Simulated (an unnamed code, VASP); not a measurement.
**One calculation of LiNbO3, two programs**

```
Li Nb O
1.0
     2.62523    1.51568    4.62200
    -2.62523    1.51568    4.62200
     0.00000   -3.03135    4.62200
Li Nb O
2 2 6
Direct
  0.28750 0.28750 0.28750
  0.78750 0.78750 0.78750
  0.01280 0.01280 0.01280
  0.51280 0.51280 0.51280
  0.14090 0.36260 0.74640
  0.74640 0.14090 0.36260
  0.36260 0.74640 0.14090
  0.24640 0.86260 0.64090
  0.86260 0.64090 0.24640
  0.64090 0.24640 0.86260
```

Alike in both runs: task single point; functional r2SCAN; k mesh 6 × 6 × 6; no spin polarisation.

|  | VASP | unnamed code |
| --- | --- | --- |
| version | VASP 6.6.1 | unnamed code |
| potentials or method | VASP PAW PBE potentials, release 64 (Li_sv, Nb_sv, O) | PAW plane waves |
| plane-wave cutoff (eV) | 520 | 500 |
| occupations | fermi-dirac, width 0.1 eV | fermi-dirac |
| valence electrons in the cell | 68 | 68 |

|  | VASP | unnamed code | unnamed code less VASP |
| --- | --- | --- | --- |
| rms of the force components (eV/Å) | 0.177 | 0.177 | -0.0002 |

VASP's potentials were made for PBE, not for r2SCAN. Atom by atom the forces differ by 0.012 eV/Å (rms over components). The unnamed code's warnings: structure snapped to symmetry.

Noted on VASP's run: the cutoff is under 1.25 times that of the potentials, so the pressure is a little rough.
